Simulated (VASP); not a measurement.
# Be16CO in VASP: a series of runs

The runs below take Be16CO through single point, with PBE.

Everything below comes from runs of VASP 6.6.1. Logs are shortened: lines on timing, memory, paths and dates and some standing lists are left out, and cuts for length are marked.

### 1 The cell of the first run

The cell holds a slab with vacuum, 18 atoms: a = 4.525 Å, b = 4.525 Å, c = 23.476 Å, α = 90.00°, β = 90.00°, γ = 120.00°.

### 2 Single point, PBE

INCAR reads:

```
ALGO     = Normal         # electronic algorithm
DIPOL    = 0.5 0.5 0.311
EDIFF    = 1E-6           # SCF threshold, eV
ENCUT    = 1000           # plane-wave cutoff, eV
GGA      = PE             # functional
GGA_COMPAT= F            
IDIPOL   = 3            
ISIF     = 2              # what is computed and relaxed
ISMEAR   = 0              # smearing method
LASPH    = T              # aspherical terms in the spheres
LCHARG   = F              # write CHGCAR
LDIPOL   = T            
LREAL    = Auto         
LWAVE    = F              # write WAVECAR
NBANDS   = 36             # bands
NELM     = 120            # most SCF steps
NELMDL   = -8           
PREC     = Accurate       # precision mode
SIGMA    = 0.1            # smearing width, eV
```

KPOINTS reads:

```
k-points
0
Gamma
  6 6 1
```

POSCAR reads:

```
Be16CO
1.0
    4.5254381410      0.0000000000      0.0000000000
   -2.2627190705      3.9191443934      0.0000000000
    0.0000000000      0.0000000000     23.4761687145
Be C O
16 1 1
Direct
    0.3333333333      0.1666666667      0.1703855535
    0.3333333333      0.6666666667      0.1703855535
    0.8333333333      0.1666666667      0.1703855535
    0.8333333333      0.6666666667      0.1703855535
    0.1666666667      0.3333333333      0.2463521558
    0.1666666667      0.8333333333      0.2463521558
    0.6666666667      0.3333333333      0.2463521558
    0.6666666667      0.8333333333      0.2463521558
    0.3333333333      0.1666666667      0.3241941575
    0.3333333333      0.6666666667      0.3241941575
    0.8333333333      0.1666666667      0.3241941575
    0.8333333333      0.6666666667      0.3241941575
    0.1666666667      0.3333333333      0.4036505628
    0.1666666667      0.8333333333      0.4036505628
    0.6666666667      0.3333333333      0.4036505628
    0.6666666667      0.8333333333      0.4036505628
    0.1666666667      0.3333333333      0.5088636421
    0.3146581520      0.1853418480      0.5088636421
```

Potentials or basis: VASP PAW PBE potentials, release 64 (Be, C_h, O_h).

Launch:

```sh
> cat potpaw_PBE.64/Be/POTCAR potpaw_PBE.64/C_h/POTCAR potpaw_PBE.64/O_h/POTCAR > POTCAR
> mpirun -np 1 vasp_std > vasp.out
```

OUTCAR:

```text
EDIFF = 1E-6
   ENCUT = 1000
   GGA = PE
   ISIF = 2
   ISMEAR = 0
   LASPH = T
   LREAL = Auto
   NELM = 120
   NELMDL = -8
   PREC = Accurate

 ion  position               nearest neighbor table
   1  0.333  0.167  0.170-   5 2.21   7 2.21   6 2.21   3 2.26   3 2.26   2 2.26   2 2.26   4 2.26
                             4 2.26
   2  0.333  0.667  0.170-   6 2.21   8 2.21   5 2.21   4 2.26   4 2.26   3 2.26   1 2.26   1 2.26
                             3 2.26
   3  0.833  0.167  0.170-   7 2.21   5 2.21   8 2.21   1 2.26   1 2.26   2 2.26   4 2.26   4 2.26
                             2 2.26
   4  0.833  0.667  0.170-   8 2.21   6 2.21   7 2.21   2 2.26   2 2.26   1 2.26   3 2.26   3 2.26
                             1 2.26
   5  0.167  0.333  0.246-   1 2.21   3 2.21   2 2.21   9 2.25  11 2.25  10 2.25   7 2.26   7 2.26
                             6 2.26   6 2.26   8 2.26   8 2.26
   6  0.167  0.833  0.246-   2 2.21   4 2.21   1 2.21  10 2.25  12 2.25   9 2.25   8 2.26   8 2.26
                             7 2.26   5 2.26   5 2.26   7 2.26
   7  0.667  0.333  0.246-   3 2.21   1 2.21   4 2.21  11 2.25   9 2.25  12 2.25   5 2.26   5 2.26
                             6 2.26   8 2.26   8 2.26   6 2.26
   8  0.667  0.833  0.246-   4 2.21   2 2.21   3 2.21  12 2.25  10 2.25  11 2.25   6 2.26   6 2.26
                             5 2.26   7 2.26   7 2.26   5 2.26
   9  0.333  0.167  0.324-   5 2.25   7 2.25   6 2.25  11 2.26  11 2.26  12 2.26  10 2.26  10 2.26
                            12 2.26  13 2.28  15 2.28  14 2.28
  10  0.333  0.667  0.324-   6 2.25   8 2.25   5 2.25  12 2.26  12 2.26   9 2.26   9 2.26  11 2.26
                            11 2.26  14 2.28  16 2.28  13 2.28
  11  0.833  0.167  0.324-   7 2.25   5 2.25   8 2.25   9 2.26   9 2.26  12 2.26  12 2.26  10 2.26
                            10 2.26  15 2.28  13 2.28  16 2.28
  12  0.833  0.667  0.324-   8 2.25   6 2.25   7 2.25  10 2.26  10 2.26  11 2.26  11 2.26   9 2.26
                             9 2.26  16 2.28  14 2.28  15 2.28
  13  0.167  0.333  0.404-  15 2.26  15 2.26  16 2.26  14 2.26  14 2.26  16 2.26   9 2.28  11 2.28
                            10 2.28
  14  0.167  0.833  0.404-  16 2.26  16 2.26  13 2.26  13 2.26  15 2.26  15 2.26  10 2.28  12 2.28
                             9 2.28
  15  0.667  0.333  0.404-  13 2.26  13 2.26  16 2.26  16 2.26  14 2.26  14 2.26  11 2.28   9 2.28
                            12 2.28
  16  0.667  0.833  0.404-  14 2.26  14 2.26  15 2.26  15 2.26  13 2.26  13 2.26  12 2.28  10 2.28
                            11 2.28
  17  0.167  0.333  0.509-  18 1.16
  18  0.315  0.185  0.509-  17 1.16

  LATTYP: Found a hexagonal cell.
 ALAT       =     4.5254381410
 C/A-ratio  =     5.1876012848

  Lattice vectors:

 A1 = (   4.5254381410,   0.0000000000,   0.0000000000)
 A2 = (  -2.2627190705,   3.9191443934,   0.0000000000)
 A3 = (   0.0000000000,   0.0000000000,  23.4761687145)

Analysis of symmetry for initial positions (statically):
=====================================================================
 Subroutine PRICEL returns:
 Original cell was already a primitive cell.

 Routine SETGRP: Setting up the symmetry group for a
 hexagonal supercell.

 Subroutine GETGRP returns: Found  2 space group operations
 (whereof  1 operations were pure point group operations)
 out of a pool of 24 trial point group operations.

The static configuration has the point symmetry C_1 .
 The point group associated with its full space group is C_1h.

Analysis of symmetry for dynamics (positions and initial velocities):
=====================================================================
 Subroutine PRICEL returns:
 Original cell was already a primitive cell.

 Routine SETGRP: Setting up the symmetry group for a
 hexagonal supercell.

 Subroutine GETGRP returns: Found  2 space group operations
 (whereof  1 operations were pure point group operations)
 out of a pool of 24 trial point group operations.

The dynamic configuration has the point symmetry C_1 .
 The point group associated with its full space group is C_1h.

 Subroutine INISYM returns: Found  2 space group operations
 (whereof  1 operations are pure point group operations),
 and found     1 'primitive' translations

----------------------------------------------------------------------------------------

                                     Primitive cell

  volume of cell :     416.3697

[... 65 lines left out ...]
     0.042526289  0.042526289  0.042596388

  Shift w.r.t. Gamma in fractional coordinates (k-lattice)
     0.000000000  0.000000000  0.000000000

 Subroutine IBZKPT returns following result:
 ===========================================

 Found     13 irreducible k-points:

 Following reciprocal coordinates:
            Coordinates               Weight
  0.000000  0.000000  0.000000      1.000000
  0.166667  0.000000  0.000000      4.000000
 -0.166667  0.166667  0.000000      2.000000
  0.333333  0.000000  0.000000      4.000000
 -0.333333  0.333333  0.000000      2.000000
  0.500000  0.000000  0.000000      2.000000
  0.500000  0.500000  0.000000      1.000000
  0.166667  0.166667  0.000000      2.000000
 -0.166667  0.333333  0.000000      4.000000
  0.333333  0.166667  0.000000      4.000000
 -0.166667  0.500000  0.000000      4.000000
  0.500000  0.333333  0.000000      4.000000
  0.333333  0.333333  0.000000      2.000000
   k-points           NKPTS =     13   k-points in BZ     NKDIM =     13   number of bands    NBANDS=     36
   number of dos      NEDOS =    301   number of ions     NIONS =     18
   total plane-waves  NPLWV = 576000
   dimension x,y,z NGX =    48 NGY =   48 NGZ =  250
   dimension x,y,z NGXF=    96 NGYF=   96 NGZF=  500
   ions per type =              16   1   1
   NGX,Y,Z   is equivalent  to a cutoff of  17.63, 17.63, 17.70 a.u.
   NGXF,Y,Z  is equivalent  to a cutoff of  35.27, 35.27, 35.41 a.u.
 SYSTEM =  unknown system
   PREC   = accura    normal or accurate (medium, high low for compatibility)
   ISTART =      0    job   : 0-new  1-cont  2-samecut
   ICHARG =      2    charge: 1-file 2-atom 10-const
   ISPIN  =      1    spin polarized calculation?
   LNONCOLLINEAR =      F non collinear calculations
   LSORBIT =      F    spin-orbit coupling
   LASPH  =      T    aspherical Exc in radial PAW
   ENCUT  = 1000.0 eV  73.50 Ry    8.57 a.u.  11.67 11.67 60.53*2*pi/ulx,y,z
   NELM   =    120;   NELMIN=  2; NELMDL= -8     # of ELM steps
   EDIFF  = 0.1E-05   stopping-criterion for ELM
   LREAL  =      T    real-space projection
   EDIFFG = 0.1E-04   stopping-criterion for IOM
   NSW    =      0    number of steps for IOM
   IBRION =     -1    ionic relax: 0-MD 1-quasi-New 2-CG
   NFREE  =      0    steps in history (QN), initial steepest desc. (CG)
   ISIF   =      2    stress and relaxation
   ISYM   =      2    0-nonsym 1-usesym 2-fastsym
   POTIM  = 0.5000    time-step for ionic-motion
   TEBEG  =    0.0;   TEEND  =   0.0 temperature during run
   PSTRESS=    0.0 pullay stress
   NELECT =      42.0000    total number of electrons
   NUPDOWN=      -1.0000    fix difference up-down
   EMIN   =  10.00;   EMAX   =-10.00  energy-range for DOS
   EFERMI =   0.00;   METHOD = LEGACY
   ISMEAR =     0;   SIGMA  =   0.10  broadening in eV -4-tet -1-fermi 0-gaus
   EFERMI_NEDOS =   21; number of points for ismear=-14 and -15
   IALGO  =     38    algorithm
   IMIX   =      4    mixing-type and parameters
     AMIX     =   0.40;   BMIX     =  1.00
     AMIX_MAG =   1.60;   BMIX_MAG =  1.00
  volume/ion in A,a.u.               =      23.13       156.10
  Fermi-wavevector in a.u.,A,eV,Ry     =   0.762076  1.440115  7.901715  0.580760
  Thomas-Fermi vector in A             =   1.861457
   LORBIT       =      0    0 simple, 1 ext, 2 COOP (PROOUT), +10 PAW based schemes
   GGA     = PE    functional components
   LHFCALC =     F    Hartree Fock is set to
   AEXX    =    0.0000 exact exchange contribution
   IVDW    =     0    specifies the selected vdW correction
   LEPSILON=     F    determine dielectric tensor
   LRPA    =     F    only Hartree local field effects (RPA)
 non-spin polarized calculation
 Gauss-broadening in eV      SIGMA  =   0.10
  energy-cutoff  :     1000.00
  volume of cell :      416.37
 maximum number of plane-waves:     29968
   NGX = 23   NGY = 23   NGZ =121

 dipolmoment           0.000000      0.000000      0.164350 electrons x Angstroem

 number of electron      42.0000000 magnetization

 dipolmoment           0.000000      0.000000     -0.036131 electrons x Angstroem

 Free energy of the ion-electron system (eV)
  ---------------------------------------------------
  ext. energy  EPLUGINS =         0.00000000
  ---------------------------------------------------
  free energy    TOTEN  =       -70.57268681 eV

  energy without entropy =      -70.52249432  energy(sigma->0) =      -70.54759057

 E-fermi :  -1.2062     XC(G=0):  -4.6845

 val. band max:       -1.2261073513   @ k =   0.3333   0.0000   0.0000
 cond. band min:      -1.2059257951   @ k =  -0.3333   0.3333   0.0000
 fundamental gap:      0.0201815562
 Fermi energy:        -1.2061957181

 k-point     1 :       0.0000    0.0000    0.0000
  band No.  band energies     occupation
      1     -25.1033      2.00000
      2     -11.2357      2.00000
      3     -10.2743      2.00000
      4      -9.9006      2.00000
      5      -8.4044      2.00000
      6      -7.7203      2.00000
[... 457 lines left out ...]
     32       4.3505      0.00000
     33       4.5004      0.00000
 [bands above 33 left out]

------------------------ aborting loop because EDIFF is reached ----------------------------------------

 vacuum level on the upper side and lower side of the slab       (xc-potential included)        -0.278         0.140

  FORCE on cell =-STRESS in cart. coord.  units (eV):
  Direction    XX          YY          ZZ          XY          YZ          ZX
  --------------------------------------------------------------------------------------
  -------------------------------------------------------------------------------------
  Total       -8.0345383     -7.0566698      3.7917680      0.8468589      0.0140708     -0.0243711
  in kB      -30.9166470    -27.1538404     14.5906023      3.2586861      0.0541442     -0.0937793
  external PRESSURE =     -14.4932950 kB  Pullay stress =       0.0000000 kB

 VOLUME and BASIS-vectors are now :
 -----------------------------------------------------------------------------
  energy-cutoff  :     1000.00
  volume of cell :      416.37
      direct lattice vectors                 reciprocal lattice vectors
     4.525438141  0.000000000  0.000000000     0.220973079  0.127578867  0.000000000
    -2.262719071  3.919144393  0.000000000     0.000000000  0.255157733  0.000000000
     0.000000000  0.000000000 23.476168715     0.000000000  0.000000000  0.042596388

 POSITION                                       TOTAL-FORCE (eV/Angst)
 -----------------------------------------------------------------------------------
      1.13136      0.65319      4.00000        -0.017235      0.009950     -0.161826
     -0.00000      2.61276      4.00000        -0.000246     -0.021696     -0.214889
      3.39408      0.65319      4.00000         0.018666      0.011061     -0.214889
      2.26272      2.61276      4.00000        -0.007896      0.004559     -0.211953
      0.00000      1.30638      5.78340        -0.006450      0.003724      0.317119
     -1.13136      3.26595      5.78340         0.004715     -0.015520      0.254705
[... 10 lines left out ...]
      0.00000      1.30638     11.94617         1.357451     -0.783725      0.387982
      1.00459      0.72638     11.94617        -1.367650      0.789613      0.820023
 -----------------------------------------------------------------------------------
    total drift:                               -0.000286      0.000165     -0.039544

  FREE ENERGIE OF THE ION-ELECTRON SYSTEM (eV)
  ---------------------------------------------------
  free  energy   TOTEN  =       -70.5726868066 eV

  energy  without entropy=      -70.5224943236  energy(sigma->0) =      -70.54759057

 vacuum level on the upper side and lower side of the slab         3.774         4.145
```

Wall time 19 min (1 thread of Intel Xeon 6975P-C (Granite Rapids), shared host); peak memory 1.2 GiB.

Results:

```
Free energy            : -70.5727 eV
Largest force          : 1.779 eV/Å
Band gap on the k mesh : zero (bands 21 and 22 overlap by 2.12 eV)
```

Forces in eV/Å, atoms in the order of the input:
```
Be  -0.017  0.010 -0.162
Be   0.000 -0.022 -0.215
Be   0.019  0.011 -0.215
Be  -0.008  0.005 -0.212
Be  -0.006  0.004  0.317
Be   0.005 -0.016  0.255
Be   0.016  0.004  0.255
Be  -0.001  0.001  0.204
Be   0.049 -0.028  0.076
Be  -0.017  0.057 -0.074
Be  -0.058 -0.014 -0.074
Be   0.021 -0.012 -0.125
Be  -0.202  0.117 -0.219
Be   0.054 -0.191 -0.354
Be   0.192  0.049 -0.354
Be  -0.034  0.020 -0.310
C    1.357 -0.784  0.388
O   -1.368  0.790  0.820
```

### 3 Single point, PBE

INCAR reads:

```
PREC = Accurate
ENCUT = 1000
EDIFF = 1E-6
ISMEAR = 0
SIGMA = 0.1
LREAL = Auto
LASPH = T
NELM = 120
ALGO = Normal
ISIF = 2
LWAVE = F
LCHARG = F
LDIPOL = T
IDIPOL = 3
DIPOL = 0.5 0.5 0.309
GGA = PE
NBANDS = 36
GGA_COMPAT = F
NELMDL = -8
```

KPOINTS reads:

```
regular mesh
0
Gamma
  6 6 1
```

POSCAR: that of step 2 with these lines changed.

```diff
@@ -24,3 +24,3 @@
     0.6666666667      0.8333333333      0.4036505628
-    0.1666666667      0.3333333333      0.5088636421
-    0.3146581520      0.1853418480      0.5088636421
+    0.1666666667      0.3333333333      0.4828798452
+    0.3096154644      0.1903845356      0.4956685628
```

Potentials or basis: VASP PAW PBE potentials, release 64 (Be, C_h, O_h).

Launch:

```sh
> cat potpaw_PBE.64/Be/POTCAR potpaw_PBE.64/C_h/POTCAR potpaw_PBE.64/O_h/POTCAR > POTCAR
> mpirun -np 1 vasp_std > vasp.out
```

It took 22 min on 1 thread of Intel Xeon Platinum 8488C (Sapphire Rapids), shared host; peak memory 1.2 GiB.

It converged, with:

```
Free energy            : -69.8781 eV
Largest force          : 1.791 eV/Å
Band gap on the k mesh : zero (bands 21 and 22 overlap by 1.34 eV)
```

Forces on the atoms (eV/Å):
```
Be  -0.055  0.032 -0.155
Be  -0.030 -0.082 -0.209
Be   0.056  0.067 -0.209
Be   0.017 -0.010 -0.181
Be  -0.023  0.013  0.475
Be  -0.023 -0.054  0.283
Be   0.036  0.047  0.283
Be   0.043 -0.025  0.097
Be   0.114 -0.066  0.212
Be  -0.035  0.123 -0.035
Be  -0.124 -0.031 -0.035
Be   0.008 -0.004 -0.223
Be  -0.532  0.307 -0.688
Be   0.045 -0.200 -0.791
Be   0.195  0.061 -0.791
Be  -0.007  0.004 -0.539
C    0.041 -0.024  0.742
O    0.274 -0.158  1.763
```

Levels at points of the mesh, in eV from the Fermi level:
```
           k point  band 19  band 20  band 21  band 22  band 23  band 24
(0.00, 0.00, 0.00)    -1.78    -1.76    -1.75    -0.80     0.75     1.82
(0.50, 0.00, 0.00)    -0.96    -0.03     0.54     0.67     0.83     2.09
(0.50, 0.50, 0.00)    -1.01     0.18     0.29     0.64     0.87     2.32
```

### 4 Single point, PBE

INCAR reads:

```
PREC = Accurate ; ENCUT = 1000
EDIFF = 1E-6 ; ISMEAR = 0
SIGMA = 0.1 ; LREAL = Auto
LASPH = T ; NELM = 120
ALGO = Normal ; ISIF = 2
LWAVE = F ; LCHARG = T
LDIPOL = T ; IDIPOL = 3
DIPOL = 0.5 0.5 0.311 ; GGA = PE
LELF = T ; LVHAR = T
LVACPOTAV = T ; NBANDS = 36
GGA_COMPAT = F ; NELMDL = -8
```

KPOINTS is that of step 3.

POSCAR: that of step 3 with these lines changed.

```diff
@@ -24,3 +24,3 @@
     0.6666666667      0.8333333333      0.4036505628
-    0.1666666667      0.3333333333      0.4828798452
-    0.3096154644      0.1903845356      0.4956685628
+    0.1666666667      0.3333333333      0.4939549062
+    0.2713124495      0.2286875505      0.5288943324
```

Launch:

```sh
> cat potpaw_PBE.64/Be/POTCAR potpaw_PBE.64/C_h/POTCAR potpaw_PBE.64/O_h/POTCAR > POTCAR
> mpirun -np 1 vasp_std > vasp.out
```

Wall time 30 min (1 thread of Intel Xeon Platinum 8375C at 2.90GHz (Ice Lake), shared host); peak memory 1.2 GiB.

It converged, with:

| Quantity | Value |
| --- | --- |
| Free energy | -70.9490 eV |
| Largest force | 1.587 eV/Å |
| Band gap on the k mesh | zero (bands 21 and 22 overlap by 1.72 eV) |

Forces in eV/Å, atoms in the order of the input:
```
Be  -0.026  0.015 -0.237
Be  -0.008 -0.028 -0.176
Be   0.020  0.022 -0.176
Be   0.020 -0.012 -0.228
Be  -0.011  0.006  0.423
Be  -0.006 -0.003  0.258
Be   0.000  0.007  0.258
Be   0.006 -0.004  0.185
Be   0.168 -0.097 -0.125
Be   0.003  0.157  0.105
Be  -0.135 -0.081  0.105
Be  -0.031  0.018 -0.160
Be  -0.052  0.030  1.076
Be  -0.088  0.244 -0.460
Be  -0.255 -0.046 -0.460
Be   0.093 -0.054 -0.340
C    1.358 -0.784  0.245
O   -1.057  0.610 -0.290
```

Levels at points of the mesh, in eV from the Fermi level:
```
           k point  band 17  band 18  band 19  band 20  band 21  band 22  band 23  band 24  band 25  band 26
(0.00, 0.00, 0.00)    -1.86    -1.83    -1.77    -1.76    -1.71    -1.13     1.58     2.34     2.94     3.02
(0.50, 0.00, 0.00)    -1.39    -1.34    -1.01    -0.04     0.55     0.68     0.95     2.36     2.83     3.19
(0.50, 0.50, 0.00)    -1.40    -1.35    -1.01     0.02     0.59     0.67     0.93     2.66     2.88     3.18
```

### 5 Single point, PBE

INCAR reads:

```
SYSTEM = Be16CO
PREC = Accurate
ENCUT = 1000
EDIFF = 1E-6
ISMEAR = 0
SIGMA = 0.1
LREAL = Auto
LASPH = .TRUE.
NELM = 120
ALGO = Normal
ISIF = 2
LWAVE = .FALSE.
LCHARG = .TRUE.
LDIPOL = .TRUE.
IDIPOL = 3
DIPOL = 0.5 0.5 0.310
GGA = PE
LELF = .TRUE.
LVHAR = .TRUE.
LVACPOTAV = .TRUE.
NBANDS = 36
GGA_COMPAT = .FALSE.
NELMDL = -8
```

KPOINTS reads:

```
regular mesh
0
G
  6 6 1
  0 0 0
```

POSCAR: that of step 4 with these lines changed.

```diff
@@ -24,3 +24,3 @@
     0.6666666667      0.8333333333      0.4036505628
-    0.1666666667      0.3333333333      0.4939549062
-    0.2713124495      0.2286875505      0.5288943324
+    0.1666666667      0.3333333333      0.4828798452
+    0.2713124495      0.2286875505      0.5178192715
```

Launch:

```sh
> cat potpaw_PBE.64/Be/POTCAR potpaw_PBE.64/C_h/POTCAR potpaw_PBE.64/O_h/POTCAR > POTCAR
> mpirun -np 1 vasp_std > vasp.out
```

Wall time 28 min (1 thread of Intel Xeon Platinum 8259CL at 2.50GHz (Skylake/Cascade Lake), shared host); peak memory 1.2 GiB.

The run converged. Its results:

```yaml
Free_energy: -70.9625 eV
Largest_force: 2.075 eV/Å
Band_gap_on_the_k_mesh: zero (bands 21 and 22 overlap by 1.41 eV)
```

Forces in eV/Å, atoms in the order of the input:
```
Be  -0.022  0.012 -0.204
Be  -0.025 -0.033 -0.136
Be   0.016  0.038 -0.136
Be   0.032 -0.018 -0.165
Be  -0.008  0.005  0.498
Be  -0.044 -0.019  0.263
Be  -0.006  0.047  0.263
Be   0.053 -0.031  0.151
Be   0.196 -0.113 -0.154
Be  -0.012  0.192  0.129
Be  -0.172 -0.085  0.129
Be  -0.022  0.013 -0.167
Be  -0.233  0.134  0.968
Be  -0.152  0.275 -0.574
Be  -0.314 -0.006 -0.574
Be   0.128 -0.074 -0.404
C    1.645 -0.950 -0.836
O   -1.060  0.612  0.948
```

Levels at points of the mesh, in eV from the Fermi level:
```tsv
k point	band 17	band 18	band 19	band 20	band 21	band 22	band 23	band 24	band 25	band 26
(0.00, 0.00, 0.00)	-1.99	-1.90	-1.80	-1.80	-1.78	-0.92	1.01	2.03	2.83	2.92
(0.50, 0.00, 0.00)	-1.51	-1.43	-0.95	-0.14	0.44	0.60	1.10	2.15	2.68	3.15
(0.50, 0.50, 0.00)	-1.53	-1.43	-0.96	-0.06	0.49	0.57	1.04	2.53	2.64	3.14
```

(Continued in part 2 of 2.)

The gap in the log of VASP goes by the Fermi energy; the results here count the filled bands.